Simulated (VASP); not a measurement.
# Li33Cl32 (a cell with a defect) in VASP: settings compared

Aim: see how the results for Li33Cl32 (a cell with a defect) move with the level of theory and the settings. Levels: PBEsol, r2SCAN. Tasks: single point.

Program: VASP 6.6.1. These are calculated values, not measurements. Logs are shortened: lines on timing, memory, paths and dates and some standing lists are left out, and cuts for length are marked.

**1. The cell of the first run**

The cell holds a defect, 65 atoms: a = 10.133 Å, b = 10.133 Å, c = 10.133 Å, α = 90.00°, β = 90.00°, γ = 90.00°.

**2. Single point, PBEsol, collinear spin**

The input, INCAR:

```
PREC = Accurate
ENCUT = 650
EDIFF = 1E-6
ISMEAR = -1
SIGMA = 0.05
LREAL = Auto
LASPH = True
NELM = 200
ALGO = Normal
ISIF = 2
LWAVE = False
LCHARG = True
ISPIN = 2
MAGMOM = 0 0 0 0.111 0 0 0 0 0 0 0 0 0 0.111 0 0 0 0 0 0 0 0 0.111 0 0.111 0 0 0 0 0 0 0 0 0 0 0 0 0 0 0.111 0 0.111 0 0 0 0 0 0 0 0 0.111 0 0 0 0 0 0 0 0 0 0.111 0 0 0 0.111
LORBIT = 11
GGA = PS
LELF = True
LVHAR = True
ISYM = -1
NBANDS = 204
GGA_COMPAT = False
KPAR = 1
```

The input, KPOINTS:

```
explicit points
1
Reciprocal
  0.25000000   0.25000000   0.25000000 1
```

The input, POSCAR:

```
Li33Cl32
1.0
   10.1327090000      0.0000000000      0.0000000000
    0.0000000000     10.1327090000      0.0000000000
    0.0000000000      0.0000000000     10.1327090000
Cl Li
32 33
Direct
    0.2466630000      0.9979210000      0.9983200000
    0.2438820000      0.9939790000      0.4983000000
    0.2439850000      0.4977020000      0.9947060000
    0.2267260000      0.4926050000      0.4928050000
    0.7488170000      0.9981410000      0.9986030000
    0.7513870000      0.0017620000      0.4987370000
    0.7514980000      0.4981580000      0.0025510000
    0.7696630000      0.5036660000      0.5037740000
    0.9976500000      0.2468740000      0.9984100000
    0.9938190000      0.2442650000      0.4982740000
    0.9978380000      0.7490410000      0.9986230000
    0.0017230000      0.7517180000      0.4987830000
    0.4975580000      0.2442430000      0.9945340000
    0.4919710000      0.2259390000      0.4928180000
    0.4980050000      0.7516900000      0.0024710000
    0.5029610000      0.7688350000      0.5038470000
    0.9975380000      0.9978810000      0.2474420000
    0.9978280000      0.9981410000      0.7495800000
    0.9940080000      0.4977380000      0.2447440000
    0.0017620000      0.4981690000      0.7522880000
    0.4975320000      0.9939920000      0.2446280000
    0.4979890000      0.0017140000      0.7521720000
    0.4919620000      0.4926440000      0.2273230000
    0.5029980000      0.5036880000      0.7702910000
    0.2482440000      0.2483150000      0.2490210000
    0.2483580000      0.2485580000      0.7464420000
    0.2482770000      0.7460980000      0.2490230000
    0.2495450000      0.7474530000      0.7480010000
    0.7456660000      0.2485710000      0.2491700000
    0.7470570000      0.2499090000      0.7478220000
    0.7472200000      0.7474290000      0.2503470000
    0.7471930000      0.7473030000      0.7479260000
    0.9976820000      0.9978910000      0.9984710000
    0.9976380000      0.9979370000      0.4985610000
    0.9977590000      0.4980410000      0.9985220000
    0.9980950000      0.4977670000      0.4983010000
    0.4977660000      0.9978770000      0.9983740000
    0.4975830000      0.9974430000      0.4983730000
    0.4975500000      0.4978750000      0.9987490000
    0.5675330000      0.5668980000      0.5681630000
    0.2473390000      0.2475730000      0.9969650000
    0.2338230000      0.2340630000      0.5009180000
    0.2476710000      0.7479960000      0.9986550000
    0.2532010000      0.7423600000      0.4985490000
    0.7477400000      0.2478780000      0.9985950000
    0.7415230000      0.2540320000      0.4985450000
    0.7482080000      0.7484660000      0.0000280000
    0.7616820000      0.7617770000      0.4956750000
    0.2473590000      0.9963940000      0.2481110000
    0.2476920000      0.9980340000      0.7484920000
    0.2339650000      0.5004420000      0.2346880000
    0.2535130000      0.4980150000      0.7427920000
    0.7477350000      0.9980660000      0.2484750000
    0.7481850000      0.9995030000      0.7489570000
    0.7419850000      0.4980230000      0.2543210000
    0.7618020000      0.4950610000      0.7626260000
    0.9962010000      0.2475650000      0.2481190000
    0.9978820000      0.2478870000      0.7485020000
    0.9978670000      0.7479930000      0.2484440000
    0.9992660000      0.7484660000      0.7489500000
    0.5002750000      0.2340330000      0.2344910000
    0.4977540000      0.2539580000      0.7423530000
    0.4978370000      0.7423070000      0.2540110000
    0.4949220000      0.7617360000      0.7623940000
    0.4292130000      0.4286350000      0.4298500000
```

Potentials or basis: VASP PAW PBE potentials, release 64 (Cl, Li_sv).

Run with:

```
$ cat potpaw_PBE.64/Cl/POTCAR potpaw_PBE.64/Li_sv/POTCAR > POTCAR
$ mpirun -np 4 vasp_std > vasp.out
```

OUTCAR:

```text
PREC = Accurate
   ENCUT = 650
   EDIFF = 1E-6
   ISMEAR = -1
   LREAL = Auto
   LASPH = True
   NELM = 200
   ISIF = 2
   ISPIN = 2
   LORBIT = 11
   GGA = PS
   ISYM = -1

 ion  position               nearest neighbor table
   1  0.247  0.998  0.998-  33 2.52  41 2.53  49 2.53  50 2.53  43 2.53  37 2.54
   2  0.244  0.994  0.498-  42 2.43  34 2.50  49 2.54  50 2.54  44 2.55  38 2.57
   3  0.244  0.498  0.995-  51 2.43  35 2.50  41 2.53  43 2.54  52 2.55  39 2.57
   4  0.227  0.493  0.493-  65 2.24  36 2.32  44 2.55  52 2.55  51 2.62  42 2.62
   5  0.749  0.998  0.999-  33 2.52  54 2.53  47 2.53  45 2.53  53 2.53  37 2.54
   6  0.751  0.002  0.499-  48 2.43  34 2.50  54 2.54  53 2.54  46 2.56  38 2.57
[... 31 lines left out ...]
  38  0.498  0.997  0.498-  14 2.32  16 2.32   2 2.57  21 2.57  22 2.57   6 2.57
  39  0.498  0.498  0.999-  24 2.32  23 2.32   3 2.57  13 2.57  15 2.57   7 2.57
  40  0.568  0.567  0.568-   8 2.24  24 2.24  16 2.24  65 2.43
  41  0.247  0.248  0.997-   1 2.53   9 2.53   3 2.53  13 2.54  26 2.54  25 2.55
  42  0.234  0.234  0.501-  10 2.43   2 2.43  26 2.50  25 2.56  14 2.62   4 2.62
  43  0.248  0.748  0.999-  11 2.53   1 2.53   3 2.54  27 2.54  15 2.54  28 2.54
  44  0.253  0.742  0.499-  28 2.53  27 2.53  16 2.55   4 2.55  12 2.55   2 2.55
  45  0.748  0.248  0.999-   5 2.53   9 2.53  13 2.54   7 2.54  29 2.54  30 2.54
  46  0.742  0.254  0.499-  30 2.53  29 2.53  14 2.55   8 2.55   6 2.56  10 2.56
[... 16 lines left out ...]
  63  0.498  0.742  0.254-  31 2.53  27 2.53  23 2.54  16 2.55  15 2.55  21 2.55
  64  0.495  0.762  0.762-  22 2.43  15 2.43  28 2.49  32 2.56  24 2.62  16 2.62
  65  0.429  0.429  0.430-  14 2.24  23 2.24   4 2.24  40 2.43

IMPORTANT INFORMATION: All symmetrisations will be switched off!
NOSYMM: (Re-)initialisation of all symmetry stuff for point group C_1.

----------------------------------------------------------------------------------------

                                     Primitive cell

  volume of cell :    1040.3434

  direct lattice vectors                    reciprocal lattice vectors
    10.132709000  0.000000000  0.000000000     0.098690291  0.000000000  0.000000000
     0.000000000 10.132709000  0.000000000     0.000000000  0.098690291  0.000000000
     0.000000000  0.000000000 10.132709000     0.000000000  0.000000000  0.098690291

  length of vectors
    10.132709000 10.132709000 10.132709000     0.098690291  0.098690291  0.098690291

  position of ions in fractional coordinates (direct lattice)
     0.246663000  0.997921000  0.998320000
     0.243882000  0.993979000  0.498300000
     0.243985000  0.497702000  0.994706000
     0.226726000  0.492605000  0.492805000
     0.748817000  0.998141000  0.998603000
     0.751387000  0.001762000  0.498737000
[... 57 lines left out ...]
     0.494922000  0.761736000  0.762394000
     0.429213000  0.428635000  0.429850000

  ion indices of the primitive-cell ions
   primitive index   ion index
                 1           1
                 2           2
                 3           3
                 4           4
                 5           5
                 6           6
[... 57 lines left out ...]
                64          64
                65          65

----------------------------------------------------------------------------------------

 KPOINTS: explicit points

Read explicit list of k-points.

 Found      1 k-points:

 Following reciprocal coordinates:
            Coordinates               Weight
  0.250000  0.250000  0.250000      1.000000
   k-points           NKPTS =      1   k-points in BZ     NKDIM =      1   number of bands    NBANDS=    204
   number of dos      NEDOS =    301   number of ions     NIONS =     65
   total plane-waves  NPLWV = 592704
   dimension x,y,z NGX =    84 NGY =   84 NGZ =   84
   dimension x,y,z NGXF=   168 NGYF=  168 NGZF=  168
   ions per type =              32  33
   NGX,Y,Z   is equivalent  to a cutoff of  13.78, 13.78, 13.78 a.u.
   NGXF,Y,Z  is equivalent  to a cutoff of  27.56, 27.56, 27.56 a.u.
[... 42 lines left out ...]
  ---------------------------------------------------
  free energy    TOTEN  =      -243.62643133 eV

  energy without entropy =     -243.62626965  energy(sigma->0) =     -243.62635049

 E-fermi :   7.1456     XC(G=0):  -9.1097

 val. band max:        6.7072500101   @ k =   0.2500   0.2500   0.2500
 cond. band min:       7.6234866017   @ k =   0.2500   0.2500   0.2500
 fundamental gap:      0.9162365916
 Fermi energy:         7.1456140523

 spin component 1

 k-point     1 :       0.2500    0.2500    0.2500
  band No.  band energies     occupation
      1     -41.9242      1.00000
      2     -41.9236      1.00000
      3     -41.9234      1.00000
      4     -41.9229      1.00000
      5     -41.9225      1.00000
      6     -41.9218      1.00000
[... 165 lines left out ...]
    172       8.5674      0.00000
    173       8.5677      0.00000
 Fermi energy:         7.1456140523

 spin component 2

 k-point     1 :       0.2500    0.2500    0.2500
  band No.  band energies     occupation
      1     -41.9240      1.00000
      2     -41.9230      1.00000
      3     -41.9227      1.00000
      4     -41.9222      1.00000
      5     -41.9217      1.00000
      6     -41.9211      1.00000
[... 165 lines left out ...]
    172       8.6039      0.00000
    173       8.6176      0.00000
 [bands above 173 left out]

------------------------ aborting loop because EDIFF is reached ----------------------------------------

  FORCE on cell =-STRESS in cart. coord.  units (eV):
  Direction    XX          YY          ZZ          XY          YZ          ZX
  --------------------------------------------------------------------------------------
  -------------------------------------------------------------------------------------
  Total        6.5040877      6.4935620      6.5074647      0.7591622      0.7626484      0.7616058
  in kB       10.0165983     10.0003883     10.0217991      1.1691451      1.1745142      1.1729084
  external PRESSURE =      10.0129286 kB  Pullay stress =       0.0000000 kB

 VOLUME and BASIS-vectors are now :
 -----------------------------------------------------------------------------
  energy-cutoff  :      650.00
  volume of cell :     1040.34
      direct lattice vectors                 reciprocal lattice vectors
    10.132709000  0.000000000  0.000000000     0.098690291  0.000000000  0.000000000
     0.000000000 10.132709000  0.000000000     0.000000000  0.098690291  0.000000000
     0.000000000  0.000000000 10.132709000     0.000000000  0.000000000  0.098690291

 POSITION                                       TOTAL-FORCE (eV/Angst)
 -----------------------------------------------------------------------------------
      2.49936     10.11164     10.11569         0.001523     -0.005625     -0.001795
      2.47119     10.07170      5.04913         0.004139     -0.001816      0.000073
      2.47223      5.04307     10.07907         0.000024     -0.000661     -0.004365
      2.29735      4.99142      4.99345        -0.002353      0.005462      0.007907
      7.58754     10.11387     10.11855        -0.003727     -0.002046     -0.003236
      7.61359      0.01785      5.05356         0.003182      0.004747     -0.003475
[... 57 lines left out ...]
      5.01490      7.71845      7.72512         0.000937     -0.000936     -0.000949
      4.34909      4.34323      4.35554         0.002737     -0.000425      0.000531
 -----------------------------------------------------------------------------------
    total drift:                               -0.006705     -0.035209     -0.042495

  FREE ENERGIE OF THE ION-ELECTRON SYSTEM (eV)
  ---------------------------------------------------
  free  energy   TOTEN  =      -243.6264313305 eV

  energy  without entropy=     -243.6262696509  energy(sigma->0) =     -243.62635049

 total charge

# of ion       s       p       d       tot
------------------------------------------
    1        1.579   3.566   0.000   5.146
    2        1.580   3.570   0.000   5.150
    3        1.580   3.570   0.000   5.150
    4        1.583   3.574   0.000   5.157
    5        1.579   3.566   0.000   5.146
    6        1.580   3.570   0.000   5.149
[... 57 lines left out ...]
   64        2.010   0.043   0.000   2.053
   65        2.033   0.099   0.000   2.132
--------------------------------------------------
tot        116.913 115.689   0.000 232.602

 magnetization (x)

# of ion       s       p       d       tot
------------------------------------------
    1        0.000  -0.000   0.000   0.000
    2        0.000   0.001   0.000   0.001
    3        0.000   0.001   0.000   0.001
    4        0.004   0.006   0.000   0.011
    5        0.000  -0.000   0.000   0.000
    6        0.000   0.001   0.000   0.001
[... 57 lines left out ...]
   64        0.000  -0.000   0.000   0.000
   65        0.017   0.046   0.000   0.063
--------------------------------------------------
tot          0.071   0.147   0.000   0.218
```

Wall time 4.4 min (4 MPI ranks of Intel Xeon Platinum 8488C (Sapphire Rapids), shared host); peak memory 0.59 GiB.

What came out:

```
Free energy                                           : -243.6264 eV
Pressure                                              : 1.0 GPa
Largest force                                         : 0.011 eV/Å
Band gap on the k mesh                                : 0.92 eV
Net moment                                            : 1.00 μB per cell
Site moments                                          : Cl +0.00, +0.01, -0.00 (each value once); Li +0.00, +0.06 (each value once) μB
Valence electrons inside the program's atomic spheres : Cl 5.15, 5.16, 5.14 (each value once); Li 2.05, 2.06, 2.13 (each value once)
```

Forces on the atoms (eV/Å):
```
Cl   0.002 -0.006 -0.002
Cl   0.004 -0.002  0.000
Cl   0.000 -0.001 -0.004
Cl  -0.002  0.005  0.008
Cl  -0.004 -0.002 -0.003
Cl   0.003  0.005 -0.003
Cl   0.000 -0.003  0.002
Cl   0.006  0.001  0.005
Cl  -0.007  0.002 -0.004
Cl   0.001 -0.001 -0.001
Cl  -0.001  0.000 -0.003
Cl   0.005  0.003 -0.005
Cl  -0.005  0.002 -0.004
Cl   0.005 -0.009  0.003
Cl  -0.005  0.002  0.000
Cl   0.000  0.004 -0.001
Cl  -0.002 -0.002 -0.001
Cl  -0.004 -0.001 -0.001
Cl  -0.005 -0.001  0.000
Cl   0.002 -0.005 -0.003
Cl  -0.004 -0.003 -0.001
Cl  -0.003  0.004  0.000
Cl   0.010  0.000 -0.001
Cl   0.006  0.001  0.002
Cl  -0.002  0.000 -0.002
Cl  -0.003  0.000  0.005
Cl  -0.002  0.001 -0.002
Cl   0.001  0.000  0.000
Cl   0.003 -0.001 -0.004
Cl   0.003  0.003 -0.001
Cl   0.001  0.000  0.000
Cl  -0.003 -0.004 -0.005
Li   0.001  0.002  0.003
Li  -0.001 -0.001 -0.001
Li  -0.001 -0.002  0.001
Li   0.001  0.000  0.003
Li  -0.002  0.001  0.001
Li   0.002  0.002  0.002
Li   0.000 -0.001  0.002
Li   0.002  0.003  0.008
Li   0.001  0.002  0.002
Li   0.005  0.004 -0.002
Li   0.000  0.000 -0.001
Li  -0.001 -0.002  0.003
Li  -0.001  0.000  0.000
Li  -0.001 -0.002  0.002
Li  -0.003 -0.003  0.000
Li  -0.002 -0.002  0.002
Li  -0.001  0.003  0.001
Li   0.000 -0.001  0.001
Li   0.005  0.001  0.005
Li  -0.001  0.002 -0.002
Li  -0.001 -0.001  0.002
Li  -0.002 -0.002 -0.004
Li  -0.002  0.002 -0.001
Li  -0.001  0.003 -0.003
Li   0.002  0.000  0.001
Li  -0.002  0.001  0.001
Li  -0.002  0.000  0.002
Li  -0.002 -0.002 -0.003
Li   0.000  0.003  0.005
Li   0.002 -0.001  0.000
Li   0.001  0.000 -0.001
Li   0.001 -0.001 -0.001
Li   0.003  0.000  0.001
```

Caveat: the PAW data sets were made with another functional, which shifts forces and pressure a little.

**3. Single point, r2SCAN, collinear spin**

POSCAR is that of step 2.

The input, INCAR.step1:

```
PREC = Accurate
ENCUT = 720
ISMEAR = -1
SIGMA = 0.05
LREAL = Auto
LASPH = True
NELM = 200
ISPIN = 2
MAGMOM = 0 0 0 0.111 0 0 0 0 0 0 0 0 0 0.111 0 0 0 0 0 0 0 0 0.111 0 0.111 0 0 0 0 0 0 0 0 0 0 0 0 0 0 0.111 0 0.111 0 0 0 0 0 0 0 0 0.111 0 0 0 0 0 0 0 0 0 0.111 0 0 0 0.111
ISYM = -1
NBANDS = 204
GGA = PE
ALGO = Normal
EDIFF = 1E-5
LWAVE = True
LCHARG = False
GGA_COMPAT = False
KPAR = 1
```

The input, INCAR.step2:

```
PREC = Accurate
ENCUT = 720
EDIFF = 1E-6
ISMEAR = -1
SIGMA = 0.05
LREAL = Auto
LASPH = True
NELM = 200
ALGO = Normal
ISIF = 2
LWAVE = False
LCHARG = False
ISPIN = 2
MAGMOM = 0 0 0 0.111 0 0 0 0 0 0 0 0 0 0.111 0 0 0 0 0 0 0 0 0.111 0 0.111 0 0 0 0 0 0 0 0 0 0 0 0 0 0 0.111 0 0.111 0 0 0 0 0 0 0 0 0.111 0 0 0 0 0 0 0 0 0 0.111 0 0 0 0.111
LORBIT = 11
METAGGA = R2SCAN
LMIXTAU = True
ISYM = -1
NBANDS = 204
ISTART = 1
GGA_COMPAT = False
KPAR = 1
```

KPOINTS is that of step 2.

Potentials or basis: VASP PAW PBE potentials, release 64 (Cl, Li_sv).

Run with:

```
$ cat potpaw_PBE.64/Cl/POTCAR potpaw_PBE.64/Li_sv/POTCAR > POTCAR
$ cp INCAR.step1 INCAR
$ mpirun -np 4 vasp_std > vasp.out
$ cp INCAR.step2 INCAR
$ mpirun -np 4 vasp_std > vasp.out
```

Wall time 16 min (4 MPI ranks of Intel Xeon Platinum 8488C (Sapphire Rapids), shared host); peak memory 0.8 GiB.

It converged, with:

```yaml
Free_energy: -402.1982 eV
Pressure: 1.7 GPa
Largest_force: 0.045 eV/Å
Band_gap_on_the_k_mesh: 1.50 eV
Net_moment: 1.00 μB per cell
Site_moments: Cl +0.00, +0.01, -0.00 (each value once); Li +0.00, +0.04, -0.00 (each value once) μB
Valence_electrons_inside_the_program's_atomic_spheres: Cl 5.23, 5.24, 5.22 (each value once); Li 2.02, 2.07 (each value once)
```

Forces in eV/Å, atoms in the order of the input:
```
Cl  -0.004  0.000  0.001
Cl   0.000  0.007 -0.001
Cl  -0.001  0.002  0.006
Cl   0.014  0.014  0.018
Cl   0.002  0.002  0.001
Cl   0.006 -0.010  0.002
Cl   0.006  0.004 -0.015
Cl  -0.013 -0.013 -0.011
Cl   0.001 -0.004 -0.002
Cl   0.011 -0.002  0.000
Cl   0.005  0.002  0.002
Cl  -0.009  0.007  0.001
Cl   0.000 -0.001  0.009
Cl   0.016  0.013  0.012
Cl   0.005  0.009 -0.014
Cl  -0.013 -0.017 -0.020
Cl   0.004  0.000 -0.005
Cl   0.004  0.004  0.000
Cl   0.007  0.001 -0.004
Cl  -0.012  0.004  0.002
Cl   0.002  0.005 -0.002
Cl   0.004 -0.010  0.004
Cl   0.021  0.012  0.016
Cl  -0.006 -0.014 -0.019
Cl  -0.021 -0.021 -0.027
Cl   0.001  0.001 -0.006
Cl   0.000 -0.005 -0.003
Cl   0.005  0.000  0.000
Cl  -0.003  0.001 -0.004
Cl   0.003  0.004  0.000
Cl   0.001  0.000 -0.001
Cl   0.022  0.021  0.019
Li  -0.001 -0.001  0.025
Li  -0.004 -0.004  0.009
Li   0.004 -0.005  0.021
Li  -0.007 -0.017  0.002
Li  -0.005  0.010  0.021
Li  -0.018 -0.012 -0.003
Li   0.006  0.006 -0.024
Li   0.010  0.013 -0.001
Li   0.007  0.025 -0.016
Li  -0.013 -0.025 -0.024
Li   0.003 -0.001  0.009
Li  -0.004 -0.013  0.019
Li  -0.001  0.002  0.011
Li  -0.006  0.003 -0.001
Li   0.017  0.009 -0.003
Li  -0.002  0.003 -0.044
Li   0.000 -0.018  0.025
Li  -0.001  0.000  0.021
Li  -0.010 -0.001 -0.034
Li   0.003  0.000  0.003
Li  -0.004 -0.002  0.020
Li   0.037 -0.002  0.007
Li  -0.014 -0.005  0.011
Li  -0.005 -0.012 -0.034
Li  -0.017 -0.007  0.013
Li  -0.002 -0.002  0.021
Li  -0.001 -0.004  0.021
Li   0.008  0.041  0.015
Li  -0.002 -0.019 -0.028
Li  -0.007  0.022 -0.012
Li  -0.008 -0.012  0.020
Li  -0.012 -0.008 -0.028
Li  -0.005  0.020 -0.002
```

Stress tensor (GPa, compression positive):
```
1.68 0.14 0.14
0.14 1.68 0.13
0.14 0.13 1.70
```

Levels at points of the mesh, in eV from the valence-band top:
Spin up:
```csv
k point,band 158,band 159,band 160,band 161,band 162,band 163,band 164,band 165,band 166,band 167
"(0.25, 0.25, 0.25)",-6.45,-6.42,-6.36,-6.36,0.00,1.50,1.71,1.80,1.80,1.84
```
Spin down:
```tsv
k point	band 157	band 158	band 159	band 160	band 161	band 162	band 163	band 164	band 165	band 166
(0.25, 0.25, 0.25)	-6.44	-6.44	-6.42	-6.35	-6.35	1.50	1.59	1.78	1.90	1.90
```

Caveat: the PAW data sets were made with another functional, which shifts forces and pressure a little.
